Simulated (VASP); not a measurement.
# GaN (P1) in VASP: further runs

The runs below take GaN through single point, with PBE.

All numbers are computed with VASP 6.6.1; they aren't measurements. Logs are shortened: lines on timing, memory, paths and dates and some standing lists are left out, and cuts for length are marked.

**1. The cell of the first run**

The typed cell holds 24 atoms: a = 5.430 Å, b = 5.430 Å, c = 8.146 Å, α = 90.00°, β = 90.00°, γ = 90.00°.

**2. Single point, PBE**

The input, INCAR:

```
PREC = Accurate
ENCUT = 520
EDIFF = 1E-6
ISMEAR = -1
SIGMA = 0.086
LREAL = Auto
LASPH = True
NELM = 100
ALGO = Normal
ISIF = 2
LWAVE = False
LCHARG = False
GGA = PE
NBANDS = 126
```

The input, KPOINTS:

```
regular mesh
0
Gamma
  2 2 2
```

The input, POSCAR:

```
GaN
1.0
    5.4304480000      0.0000000000      0.0000000000
    0.0000000000      5.4304480000      0.0000000000
    0.0000000000      0.0000000000      8.1456720000
Ga N
12 12
Direct
   -0.0024902181     -0.0057461189      0.0004828331
    0.0308922947     -0.0086164162      0.3307067851
   -0.0261057651      0.0073021600      0.6760065959
    0.0127505134      0.4997412736     -0.0229381934
    0.0005642260      0.5189608666      0.3306411061
    0.0010518469      0.5029273828      0.6580260045
    0.4966161171     -0.0106123841      0.0155655666
    0.4938691983     -0.0061239883      0.3304775837
    0.4993402018     -0.0016219656      0.6629152266
    0.5089771599      0.5024010910     -0.0097562239
    0.5013335916      0.5201990701      0.3230073590
    0.4826822759      0.4855759598      0.6712173041
    0.2098022115      0.2289588262      0.1578996797
    0.2779615973      0.2415651526      0.5109513371
    0.2656259668      0.2867444822      0.8373986824
    0.2744165859      0.7104782147      0.1663715406
    0.2341296703      0.7278364511      0.4917082348
    0.2419060085      0.7318900761      0.8324917821
    0.6786101257      0.2490323082      0.1650858272
    0.8314485287      0.2666199916      0.4687307567
    0.7685835496      0.2672271238      0.8609978403
    0.7741497571      0.7878462329      0.1587867766
    0.7469028338      0.7553756154      0.5252825059
    0.7219536952      0.7428142209      0.8425123182
```

Potentials or basis: VASP PAW PBE potentials, release 64 (Ga_d, N).

Run with:

```console
cat potpaw_PBE.64/Ga_d/POTCAR potpaw_PBE.64/N/POTCAR > POTCAR
mpirun -np 1 vasp_std > vasp.out
```

OUTCAR:

```text
PREC = Accurate
   ENCUT = 520
   EDIFF = 1E-6
   ISMEAR = -1
   LREAL = Auto
   LASPH = True
   NELM = 100
   ISIF = 2
   GGA = PE

 ion  position               nearest neighbor table
   1  0.998  0.994  0.000-  22 2.10  13 2.14  21 2.24   3 2.65   4 2.69   2 2.70   7 2.71   7 2.72
                             4 2.75
   2  0.031  0.991  0.331-  13 2.14  20 2.16  17 2.23  22 2.26   8 2.51   5 2.57   1 2.70   3 2.83
                             5 2.87   8 2.92
   3  0.974  0.007  0.676-  23 2.21  20 2.33  21 2.35   9 2.58   1 2.65   6 2.70   6 2.75   2 2.83
                             9 2.86
   4  0.013  0.500  0.977-  21 2.06  15 2.13  18 2.13  24 2.33  13 2.34   6 2.60   1 2.69  10 2.70
                            10 2.74   1 2.75   5 2.88
   5  0.001  0.519  0.331-  20 2.00  17 2.15  16 2.25   2 2.57   6 2.67  11 2.71  11 2.72   2 2.87
                             4 2.88
   6  0.001  0.503  0.658-  20 2.21  17 2.22  23 2.23  18 2.30   4 2.60  12 2.62   5 2.67   3 2.70
                             3 2.75  12 2.82
   7  0.497  0.989  0.016-  19 2.11  22 2.20  16 2.29  24 2.30  13 2.34   8 2.57  10 2.65   1 2.71
                             1 2.72  10 2.79   9 2.87
   8  0.494  0.994  0.330-  19 2.18  14 2.31   2 2.51   7 2.57  11 2.57   9 2.71  11 2.86   2 2.92

   9  0.499  0.998  0.663-  14 2.17  23 2.19   3 2.58  12 2.65   8 2.71  12 2.79   3 2.86   7 2.87

  10  0.509  0.502  0.990-  24 2.12  15 2.16  21 2.17  19 2.18  16 2.23  18 2.30  12 2.60   7 2.65
                             4 2.70  11 2.71   4 2.74   7 2.79
  11  0.501  0.520  0.323-  16 2.05  19 2.18  17 2.29   8 2.57   5 2.71  10 2.71   5 2.72  12 2.84
                             8 2.86
  12  0.483  0.486  0.671-  15 2.09  14 2.17  18 2.29  10 2.60   6 2.62   9 2.65   9 2.79   6 2.82
                            11 2.84
  13  0.210  0.229  0.158-   2 2.14   1 2.14   7 2.34   4 2.34
  14  0.278  0.242  0.511-  12 2.17   9 2.17   8 2.31
  15  0.266  0.287  0.837-  12 2.09   4 2.13  10 2.16
  16  0.274  0.710  0.166-  11 2.05  10 2.23   5 2.25   7 2.29
  17  0.234  0.728  0.492-   5 2.15   6 2.22   2 2.23  11 2.29
  18  0.242  0.732  0.832-   4 2.13  12 2.29   6 2.30  10 2.30
  19  0.679  0.249  0.165-   7 2.11   8 2.18  11 2.18  10 2.18
  20  0.831  0.267  0.469-   5 2.00   2 2.16   6 2.21   3 2.33
  21  0.769  0.267  0.861-   4 2.06  10 2.17   1 2.24   3 2.35
  22  0.774  0.788  0.159-   1 2.10   7 2.20   2 2.26
  23  0.747  0.755  0.525-   9 2.19   3 2.21   6 2.23
  24  0.722  0.743  0.843-  10 2.12   7 2.30   4 2.33

  LATTYP: Found a simple tetragonal cell.
 ALAT       =     5.4304480000
 C/A-ratio  =     1.5000000000

  Lattice vectors:

 A1 = (   5.4304480000,   0.0000000000,   0.0000000000)
 A2 = (   0.0000000000,   5.4304480000,   0.0000000000)
[... 162 lines left out ...]
   ISYM   =      2    0-nonsym 1-usesym 2-fastsym
   POTIM  = 0.5000    time-step for ionic-motion
   TEBEG  =    0.0;   TEEND  =   0.0 temperature during run
   PSTRESS=    0.0 pullay stress
   NELECT =     216.0000    total number of electrons
   NUPDOWN=      -1.0000    fix difference up-down
   EMIN   =  10.00;   EMAX   =-10.00  energy-range for DOS
   EFERMI =   0.00;   METHOD = LEGACY
   ISMEAR =    -1;   SIGMA  =   0.09  broadening in eV -4-tet -1-fermi 0-gaus
   EFERMI_NEDOS =   21; number of points for ismear=-14 and -15
   IALGO  =     38    algorithm
   IMIX   =      4    mixing-type and parameters
     AMIX     =   0.40;   BMIX     =  1.00
     AMIX_MAG =   1.60;   BMIX_MAG =  1.00
  volume/ion in A,a.u.               =      10.01        67.54
  Fermi-wavevector in a.u.,A,eV,Ry     =   1.580132  2.986016 33.971254  2.496817
  Thomas-Fermi vector in A             =   2.680406
   LORBIT       =      0    0 simple, 1 ext, 2 COOP (PROOUT), +10 PAW based schemes
   GGA     = PE    functional components
   LHFCALC =     F    Hartree Fock is set to
   AEXX    =    0.0000 exact exchange contribution
   IVDW    =     0    specifies the selected vdW correction
   LEPSILON=     F    determine dielectric tensor
   LRPA    =     F    only Hartree local field effects (RPA)
 non-spin polarized calculation
  energy-cutoff  :      520.00
  volume of cell :      240.21
 maximum number of plane-waves:      6520
   NGX = 21   NGY = 21   NGZ = 31

 number of electron     216.0000029 magnetization

 Free energy of the ion-electron system (eV)
  ---------------------------------------------------
  ext. energy  EPLUGINS =         0.00000000
  ---------------------------------------------------
  free energy    TOTEN  =      -110.35918159 eV

  energy without entropy =     -110.15402418  energy(sigma->0) =     -110.25660289

 E-fermi :   8.0731     XC(G=0): -12.8583

 val. band max:        8.0646275150   @ k =   0.5000   0.0000   0.5000
 cond. band min:       8.1026194406   @ k =   0.0000   0.0000   0.5000
 fundamental gap:      0.0379919256
 Fermi energy:         8.0731286942

 k-point     1 :       0.0000    0.0000    0.0000
  band No.  band energies     occupation
      1      -9.5151      2.00000
      2      -8.1952      2.00000
      3      -8.1209      2.00000
      4      -8.0063      2.00000
      5      -7.9767      2.00000
      6      -7.9351      2.00000
[... 973 lines left out ...]
    119      11.5364      0.00000
    120      12.0140      0.00000
 [bands above 120 left out]

------------------------ aborting loop because EDIFF is reached ----------------------------------------

  FORCE on cell =-STRESS in cart. coord.  units (eV):
  Direction    XX          YY          ZZ          XY          YZ          ZX
  --------------------------------------------------------------------------------------
  -------------------------------------------------------------------------------------
  Total       14.0293279      5.5452263     17.8251072      0.8490157     -0.0825639     -0.0995269
  in kB       93.5727106     36.9855104    118.8897723      5.6627585     -0.5506842     -0.6638237
  external PRESSURE =      83.1493311 kB  Pullay stress =       0.0000000 kB

 VOLUME and BASIS-vectors are now :
 -----------------------------------------------------------------------------
  energy-cutoff  :      520.00
  volume of cell :      240.21
      direct lattice vectors                 reciprocal lattice vectors
     5.430448000  0.000000000  0.000000000     0.184146870  0.000000000  0.000000000
     0.000000000  5.430448000  0.000000000     0.000000000  0.184146870  0.000000000
     0.000000000  0.000000000  8.145672000     0.000000000  0.000000000  0.122764580

 POSITION                                       TOTAL-FORCE (eV/Angst)
 -----------------------------------------------------------------------------------
      5.41693      5.39924      0.00393        -0.168014      0.327969      0.279179
      0.16776      5.38366      2.69383        -1.076173      0.966681      0.098371
      5.28868      0.03965      5.50653         0.619518     -0.167137     -0.363477
      0.06924      2.71382      7.95883         0.355790     -0.109763      0.734090
      0.00306      2.81819      2.69329         0.285784     -0.241909     -0.989557
      0.00571      2.73112      5.36006        -0.379886      0.195427     -0.543499
[... 16 lines left out ...]
      4.05602      4.10203      4.27878        -1.237317      0.446041      0.477257
      3.92053      4.03381      6.86283        -1.390290      0.531682      0.617220
 -----------------------------------------------------------------------------------
    total drift:                                0.003479     -0.001244      0.002505

  FREE ENERGIE OF THE ION-ELECTRON SYSTEM (eV)
  ---------------------------------------------------
  free  energy   TOTEN  =      -110.3591815885 eV

  energy  without entropy=     -110.1540241843  energy(sigma->0) =     -110.25660289
```

OSZICAR:

```text
N       E                     dE             d eps       ncg     rms          rms(c)
DAV:   1     0.355371528094E+04    0.35537E+04   -0.82373E+04  2208   0.332E+03
DAV:   2     0.785300000552E+03   -0.27684E+04   -0.26396E+04  2016   0.951E+02
DAV:   3    -0.553397692176E+01   -0.79083E+03   -0.75275E+03  2420   0.312E+02
[... 12 lines left out ...]
DAV:  16    -0.110359140142E+03    0.62135E-04   -0.13112E-03  2880   0.316E-01    0.458E-02
DAV:  17    -0.110359179754E+03   -0.39612E-04   -0.66391E-04  2384   0.191E-01    0.304E-02
DAV:  18    -0.110359180226E+03   -0.47237E-06   -0.80959E-05  2832   0.126E-01    0.216E-02
DAV:  19    -0.110359180537E+03   -0.31074E-06   -0.42954E-05  3216   0.461E-02    0.100E-02
DAV:  20    -0.110359181677E+03   -0.11402E-05   -0.97835E-06  2120   0.254E-02    0.625E-03
DAV:  21    -0.110359181588E+03    0.88479E-07   -0.32055E-06  1560   0.255E-02
   1 F= -.11035918E+03 E0= -.11025660E+03  d E =-.205157E+00
```

Wall time 18 min (1 thread of AMD EPYC 7R13 (Zen 3), shared host); peak memory 0.36 GiB.

What came out:

```
Free energy            : -110.3592 eV
Pressure               : 8.3 GPa
Largest force          : 3.548 eV/Å
Band gap on the k mesh : zero (bands 108 and 109 overlap by 0.31 eV)
```

Forces in eV/Å, atoms in the order of the input:
```
Ga  -0.168  0.328  0.279
Ga  -1.076  0.967  0.098
Ga   0.620 -0.167 -0.363
Ga   0.356 -0.110  0.734
Ga   0.286 -0.242 -0.990
Ga  -0.380  0.195 -0.543
Ga   0.037  0.278 -0.605
Ga   1.169  1.092  0.266
Ga  -1.079 -0.904  0.225
Ga   0.084 -0.482  0.577
Ga  -0.020 -0.958  0.135
Ga   0.147  0.635 -0.471
N   -2.768 -1.690  0.182
N    3.198 -1.107  1.065
N    1.524 -0.378 -0.269
N    1.598 -0.592 -0.484
N   -0.679  0.034 -1.384
N   -2.182  2.303 -0.789
N   -2.046  1.095  0.672
N    0.386 -0.131  0.059
N    1.699 -0.984 -0.818
N    1.921 -0.158  1.328
N   -1.237  0.446  0.477
N   -1.390  0.532  0.617
```

Levels at points of the mesh, in eV from the Fermi level:
```csv
k point,band 104,band 105,band 106,band 107,band 108,band 109,band 110,band 111,band 112,band 113
"(0.00, 0.00, 0.00)",-0.48,-0.34,-0.28,-0.26,-0.09,0.03,0.17,0.26,0.59,0.79
"(0.50, 0.00, 0.00)",-0.54,-0.53,-0.31,-0.18,-0.11,0.46,0.62,0.93,1.19,1.30
"(0.00, 0.50, 0.00)",-0.59,-0.33,-0.28,-0.20,0.04,0.58,0.70,1.01,1.32,1.47
"(0.50, 0.50, 0.00)",-1.78,-0.70,-0.49,-0.43,-0.32,1.68,1.91,2.01,2.34,2.43
"(0.00, 0.00, 0.50)",-0.60,-0.33,-0.19,-0.10,-0.05,0.03,0.37,0.53,0.71,0.93
"(0.50, 0.00, 0.50)",-0.87,-0.83,-0.63,-0.50,-0.41,-0.27,-0.01,1.42,1.60,1.78
"(0.00, 0.50, 0.50)",-0.90,-0.71,-0.46,-0.26,-0.03,0.11,0.63,1.15,1.34,1.76
"(0.50, 0.50, 0.50)",-1.72,-1.69,-1.60,-1.50,-1.32,1.21,1.35,1.53,2.08,2.74
```

Caveat: the k points lie up to 0.58 Å⁻¹ apart; the atoms stand as in a frame of molecular dynamics; semilocal functionals underestimate gaps, so a narrow gap can read as zero; forces of over 1 eV/Å act on the atoms, so gaps and moduli don't describe the material at rest.

**3. Single point, PBE**

This run uses another cell than the first one, of 10.30 Å³/atom.

The input, INCAR:

```
SYSTEM = GaN
PREC = Accurate
ENCUT = 520
EDIFF = 1E-7
ISMEAR = -1
SIGMA = 0.086
LREAL = Auto
LASPH = .TRUE.
NELM = 100
ALGO = Normal
ISIF = 2
LWAVE = .FALSE.
LCHARG = .FALSE.
GGA = PE
NBANDS = 126
```

The input, KPOINTS:

```
regular mesh
0
G
  2 2 2
  0 0 0
```

The input, POSCAR:

```
GaN
1.0
    5.4826540000      0.0000000000      0.0000000000
    0.0000000000      5.4826540000      0.0000000000
    0.0000000000      0.0000000000      8.2239820000
Ga N
12 12
Direct
   -0.0027240457     -0.0073723419     -0.0005616501
    0.0393457256     -0.0074710168      0.3286452962
   -0.0296476852      0.0057534180      0.6776470328
    0.0141923966      0.5021914569     -0.0310367897
    0.0019494208      0.5291293231      0.3240302569
    0.0006405657      0.5037490967      0.6542317335
    0.4950854094     -0.0137511869      0.0211407321
    0.4942670101     -0.0034114865      0.3309007729
    0.4920084324     -0.0032154136      0.6608505466
    0.5145270885      0.4955109332     -0.0112254623
    0.5005703442      0.5241512596      0.3192859615
    0.4750325299      0.4834089476      0.6736048304
    0.1607391238      0.2060035158      0.1620161620
    0.3292901576      0.2245419828      0.5190839425
    0.2990084729      0.2923412639      0.8357290908
    0.2988795208      0.6924175773      0.1624106181
    0.2095935655      0.7179584924      0.4789744190
    0.2160324179      0.7673856494      0.8277413545
    0.6205919615      0.2615538022      0.1690559391
    0.8677047649      0.2761653389      0.4534102823
    0.7941225180      0.2617896369      0.8631560721
    0.8037879100      0.8104151748      0.1662793036
    0.7329315328      0.7675926659      0.5384950988
    0.6886896383      0.7591991032      0.8504022747
```

Potentials or basis: VASP PAW PBE potentials, release 64 (Ga_d, N).

Run with:

```console
cat potpaw_PBE.64/Ga_d/POTCAR potpaw_PBE.64/N/POTCAR > POTCAR
mpirun -np 1 vasp_std > vasp.out
```

OUTCAR:

```text
SYSTEM = GaN
   PREC = Accurate
   ENCUT = 520
   EDIFF = 1E-7
   ISMEAR = -1
   LREAL = Auto
   LASPH = .TRUE.
   NELM = 100
   ISIF = 2
   GGA = PE

 ion  position               nearest neighbor table
   1  0.997  0.993  0.999-  13 1.99  22 2.00  21 2.16  18 2.23   3 2.65   4 2.70   2 2.72   7 2.74
                             7 2.76   4 2.81
   2  0.039  0.993  0.329-  13 1.92  20 2.09  22 2.11  17 2.16   8 2.49   5 2.55   1 2.72   3 2.90

   3  0.970  0.006  0.678-  23 2.17  18 2.25  21 2.29   9 2.63   1 2.65   6 2.74   6 2.76   9 2.86
                             2 2.90
   4  0.014  0.502  0.969-  21 1.99  18 2.17  15 2.23   6 2.59   1 2.70  10 2.74  10 2.75   1 2.81

   5  0.002  0.529  0.324-  20 1.90  17 2.00  16 2.28  22 2.29   2 2.55   6 2.72  11 2.73  11 2.75

   6  0.001  0.504  0.654-  17 2.18  20 2.19  23 2.27  18 2.35   4 2.59  12 2.61   5 2.72   3 2.74
                             3 2.76  12 2.89
   7  0.495  0.986  0.021-  19 2.06  24 2.16  16 2.26  22 2.28   8 2.55  10 2.71   1 2.74   1 2.76
                            10 2.81
   8  0.494  0.997  0.331-  19 2.09  14 2.19   2 2.49   7 2.55  11 2.59   9 2.71  11 2.89
   9  0.492  0.997  0.661-  14 1.93  23 2.08  24 2.30   3 2.63  12 2.67   8 2.71  12 2.82   3 2.86
[... 240 lines left out ...]
      2      -8.6812      2.00000
      3      -8.5731      2.00000
      4      -8.5071      2.00000
      5      -8.4212      2.00000
      6      -8.3877      2.00000
[... 973 lines left out ...]
    119      11.2752      0.00000
    120      11.6093      0.00000
 [bands above 120 left out]

------------------------ aborting loop because EDIFF is reached ----------------------------------------

  FORCE on cell =-STRESS in cart. coord.  units (eV):
  Direction    XX          YY          ZZ          XY          YZ          ZX
  --------------------------------------------------------------------------------------
  -------------------------------------------------------------------------------------
  Total       22.4770421      0.3377244      9.4799712      2.6757510     -0.7087259     -0.5541815
  in kB      145.6752967      2.1888157     61.4403626     17.3417314     -4.5933024     -3.5916892
  external PRESSURE =      69.7681583 kB  Pullay stress =       0.0000000 kB

 VOLUME and BASIS-vectors are now :
 -----------------------------------------------------------------------------
  energy-cutoff  :      520.00
  volume of cell :      247.21
      direct lattice vectors                 reciprocal lattice vectors
     5.482654000  0.000000000  0.000000000     0.182393417  0.000000000  0.000000000
     0.000000000  5.482654000  0.000000000     0.000000000  0.182393417  0.000000000
     0.000000000  0.000000000  8.223982000     0.000000000  0.000000000  0.121595597

 POSITION                                       TOTAL-FORCE (eV/Angst)
 -----------------------------------------------------------------------------------
      5.46772      5.44223      8.21936        -0.268674      0.211812     -0.442687
      0.21572      5.44169      2.70277        -1.786391      0.748663      0.866443
      5.32011      0.03154      5.57296         0.461257     -0.305947     -0.104730
      0.07781      2.75334      7.96874         1.096158     -0.073827      0.530946
      0.01069      2.90103      2.66482         0.249130     -0.255243     -1.796434
      0.00351      2.76188      5.38039        -0.642056      0.097184     -1.008247
[... 16 lines left out ...]
      4.01841      4.20845      4.42857        -1.302824     -0.059706      0.209776
      3.77585      4.16243      6.99369        -1.171568      0.294055      1.655703
 -----------------------------------------------------------------------------------
    total drift:                               -0.001720      0.001068     -0.001496

  FREE ENERGIE OF THE ION-ELECTRON SYSTEM (eV)
  ---------------------------------------------------
  free  energy   TOTEN  =      -114.9952319231 eV

  energy  without entropy=     -114.8669419180  energy(sigma->0) =     -114.93108692
```

OSZICAR:

```text
N       E                     dE             d eps       ncg     rms          rms(c)
DAV:   1     0.356810077934E+04    0.35681E+04   -0.82556E+04  2208   0.329E+03
[... 14 lines left out ...]
DAV:  16    -0.114995239405E+03    0.17764E-04   -0.40867E-04  2968   0.189E-01    0.416E-02
DAV:  17    -0.114995231096E+03    0.83090E-05   -0.77520E-05  3792   0.941E-02    0.235E-02
DAV:  18    -0.114995228654E+03    0.24424E-05   -0.21237E-05  3608   0.793E-02    0.113E-02
DAV:  19    -0.114995232026E+03   -0.33718E-05   -0.42077E-05  2312   0.317E-02    0.454E-03
DAV:  20    -0.114995232152E+03   -0.12599E-06   -0.44977E-06  2760   0.170E-02    0.224E-03
DAV:  21    -0.114995231923E+03    0.22898E-06   -0.71381E-07  1816   0.129E-02    0.131E-03
DAV:  22    -0.114995231923E+03   -0.36380E-09   -0.53921E-07  2056   0.680E-03
   1 F= -.11499523E+03 E0= -.11493109E+03  d E =-.128290E+00
```

stdout:

```text
POSCAR found type information on POSCAR GaN
 POSCAR found :  2 types and      24 ions
 scaLAPACK will be used
 LDA part: xc-table for (Slater+PW92), standard interpolation
 POSCAR, INCAR and KPOINTS ok, starting setup
 FFT: planning ... GRIDC
 FFT: planning ... GRID_SOFT
 FFT: planning ... GRID
 WAVECAR not read
 entering main loop
```

Wall time 17 min (1 thread of AMD EPYC 7R13 (Zen 3), shared host); peak memory 0.39 GiB.

Results:

```yaml
Free_energy: -114.9952 eV
Pressure: 7.0 GPa
Largest_force: 3.518 eV/Å
Band_gap_on_the_k_mesh: zero (bands 108 and 109 overlap by 0.18 eV)
```

Forces in eV/Å, atoms in the order of the input:
```
Ga  -0.269  0.212 -0.443
Ga  -1.786  0.749  0.866
Ga   0.461 -0.306 -0.105
Ga   1.096 -0.074  0.531
Ga   0.249 -0.255 -1.796
Ga  -0.642  0.097 -1.008
Ga   0.041 -0.276 -0.984
Ga   1.523  1.079  0.487
Ga  -0.535 -1.507  1.383
Ga  -0.125 -0.284  0.180
Ga   0.207 -0.906  0.979
Ga   0.804  1.065 -0.766
N   -0.780  0.414 -0.550
N    1.779 -0.488 -0.543
N    0.696  0.367  0.602
N    0.880  0.439 -1.393
N    0.191  0.083 -0.686
N   -2.882  1.703 -1.081
N   -0.542 -0.034  0.183
N   -0.314 -0.621  1.297
N    1.548 -0.545 -0.922
N    0.873 -1.145  1.904
N   -1.303 -0.060  0.210
N   -1.172  0.294  1.656
```

Caveat: the k points lie up to 0.57 Å⁻¹ apart; the atoms stand as in a frame of molecular dynamics; semilocal functionals underestimate gaps, so a narrow gap can read as zero; forces of over 1 eV/Å act on the atoms, so gaps and moduli don't describe the material at rest.
